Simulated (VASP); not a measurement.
Here is a VASP 6.6.1 calculation.

File POSCAR:

```
As
1.0
    3.5892530000      0.0451450000     -0.0032850000
    1.7230150000     -5.5787250000     -0.1589300000
    0.0043480000     -0.1312420000     -4.6644830000
As
4
Direct
    0.1006270000      0.8012990000      0.9365950000
    0.3655100000      0.1940820000      0.4205310000
    0.9145820000      0.1785910000      0.1093000000
    0.6290100000      0.8069410000      0.5582710000
```

The input INCAR.step1:

```
ALGO     = Normal         # electronic algorithm
EDIFF    = 1E-5           # SCF threshold, eV
ENCUT    = 550            # plane-wave cutoff, eV
GGA      = PE             # functional
GGA_COMPAT= False        
ISMEAR   = -1             # smearing method
LASPH    = True           # aspherical terms in the spheres
LCHARG   = False          # write CHGCAR
LREAL    = False          # projectors in reciprocal space
LWAVE    = True           # write WAVECAR
NBANDS   = 18             # bands
NELM     = 120            # most SCF steps
PREC     = Accurate       # precision mode
SIGMA    = 0.1            # smearing width, eV
```

File INCAR.step2:

```
ALGO     = Normal         # electronic algorithm
EDIFF    = 1E-6           # SCF threshold, eV
ENCUT    = 550            # plane-wave cutoff, eV
GGA_COMPAT= False        
ISIF     = 2              # what is computed and relaxed
ISMEAR   = -1             # smearing method
ISTART   = 1            
LASPH    = True           # aspherical terms in the spheres
LCHARG   = False          # write CHGCAR
LMIXTAU  = True         
LREAL    = False          # projectors in reciprocal space
LWAVE    = False          # write WAVECAR
METAGGA  = R2SCAN         # meta-GGA
NBANDS   = 18             # bands
NELM     = 120            # most SCF steps
PREC     = Accurate       # precision mode
SIGMA    = 0.1            # smearing width, eV
```

KPOINTS

```
Automatic mesh
0
Gamma
  5 3 4
  0.5 0 0
```

Potentials or basis: VASP PAW PBE potentials, release 64 (As).

Command:

```sh
$ cat potpaw_PBE.64/As/POTCAR > POTCAR
$ cp INCAR.step1 INCAR
$ mpirun -np 1 vasp_std > vasp.out
$ cp INCAR.step2 INCAR
$ mpirun -np 1 vasp_std > vasp.out
```

(1) Estimate the pressure.

(2) Predict the largest force.

## Answers

(1) 11.7 GPa.

(2) 4.218 eV/Å.

Caveat: the stress differs along the axes, from 9 to 17 GPa; the PAW data sets were made with another functional, which shifts forces and pressure a little.

Cost: the r2SCAN single point behind this (4 atoms in its input) took 4.7 min (wall time) on one MPI rank of Intel Xeon (Emerald Rapids). The host was shared, so the time is rough.
